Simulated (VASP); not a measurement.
Runs of VASP 6.6.1 on MgSe. The structure is that of space group P6_3mc (No. 186), or close to it. The cells are those of the table. 

```csv
task,cell,cutoff (eV),gap on the mesh (eV),pressure (GPa),largest force (eV/Å)
single point,"a = 4.164, b = 4.164, c = 6.725 Å, angles 90.0, 90.0, 120.0°, 4 atoms",600,2.70,1.8,0.02
single point,"a = 4.277, b = 4.277, c = 6.906 Å, angles 90.0, 90.0, 120.0°, 4 atoms",600,(c),(a),0.01
electric field gradients,"a = 4.207, b = 4.207, c = 6.794 Å, angles 90.0, 90.0, 120.0°, 4 atoms",520,2.56,0.2,0.01
single point,"a = 4.193, b = 4.193, c = 6.771 Å, angles 90.0, 90.0, 120.0°, 4 atoms",600,2.61,0.7,0.01
electric field gradients,"a = 4.348, b = 4.348, c = 6.817 Å, angles 90.0, 90.0, 120.0°, 4 atoms",520,2.23,-2.7,0.17
single point,"a = 4.207, b = 4.207, c = 6.794 Å, angles 90.0, 90.0, 120.0°, 4 atoms",600,2.56,0.2,0.01
single point,"a = 4.249, b = 4.249, c = 6.862 Å, angles 90.0, 90.0, 120.0°, 4 atoms",600,2.44,-1.1,0.01
electric field gradients,"a = 4.193, b = 4.193, c = 6.771 Å, angles 90.0, 90.0, 120.0°, 4 atoms",520,2.61,0.7,0.01
single point,"a = 4.137, b = 4.137, c = 6.817 Å, angles 90.0, 90.0, 120.0°, 4 atoms",600,2.73,(d),0.14
electric field gradients,"a = 4.164, b = 4.164, c = 6.725 Å, angles 90.0, 90.0, 120.0°, 4 atoms",520,2.69,1.8,0.02
single point,"a = 4.264, b = 4.264, c = 6.817 Å, angles 90.0, 90.0, 120.0°, 4 atoms",600,2.42,-1.1,0.07
single point,"a = 4.348, b = 4.348, c = 6.817 Å, angles 90.0, 90.0, 120.0°, 4 atoms",600,(b),-2.7,0.17
```

Alike in all rows: level PBEsol; potentials or basis VASP PAW PBE potentials, release 64 (Mg, Se); no spin polarisation; k mesh 7 × 7 × 4; smearing fermi-dirac 0.01 eV.

Problem. Fill in the values left out.

Solution. (a) -1.9; (b) 2.24; (c) 2.36; (d) 1.9.

Caveats: the PAW data sets were made with another functional, which shifts forces and pressure a little.

A k mesh can miss the band edges, and the runs leave out spin-orbit coupling on Se.

Time and hardware: 12 timed runs behind this (inputs of 4 atoms) took 27 to 54 s of wall time each (median 32 s), on one MPI rank of Intel Xeon 6975P-C or Intel Xeon Platinum 8488C (Sapphire Rapids). Launch command: `mpirun -np 1 vasp_std > vasp.out`. The hosts were shared, so the times are rough.
